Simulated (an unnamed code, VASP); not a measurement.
## One calculation of Pb2O, two programs

```
Pb O
1.0
    -2.66627    2.66627    4.78784
     2.66627   -2.66627    4.78784
     2.66627    2.66627   -4.78784
Pb O
4 2
Direct
  0.26055 0.26055 0.00000
  0.01055 0.51055 0.50000
  0.48945 0.98945 0.50000
  0.73945 0.73945 0.00000
  0.00000 0.00000 0.00000
  0.75000 0.25000 0.50000
```

Alike in both runs: functional PBE; k mesh 6 × 6 × 6; occupations gaussian, width 0.1 eV; no spin polarisation.

The unnamed code relaxed the structure, and its values are those at the end. VASP's run is a single point on that final structure, the one shown.

|  | VASP | unnamed code |
| --- | --- | --- |
| version | VASP 6.6.1 | unnamed code |
| potentials or method | VASP PAW PBE potentials, release 64 (Pb_d, O) | scalar-relativistic, plane waves, PAW |
| plane-wave cutoff (eV) | 520 | 420 |
| valence electrons in the cell | 68 | 68 |

```tsv
	VASP	unnamed code	unnamed code less VASP
gap on the k mesh at the Fermi level (eV)	none	none	-
pressure (GPa)	0.0	0.0	+0.05
```

A gap of «none» marks a metal or a gap that the smearing closes. With one functional, cell and mesh, what is left measures potentials, basis and numerics.

Neither program's run includes spin-orbit coupling.

Cost of the runs:

- unnamed code: 121 s of wall time on 1 thread of an Arm Neoverse V2, started by `dft run input.yaml --threads 1 --pin off --max-ram 2560MiB --backend cpu --events-out ev --progress --plain --runs-dir out`.

Each run was timed once on a host shared with other jobs, which can slow it. The unnamed code's time covers its whole relaxation, of 11 steps. The unnamed code was a development build. These times show the scale of the cost.
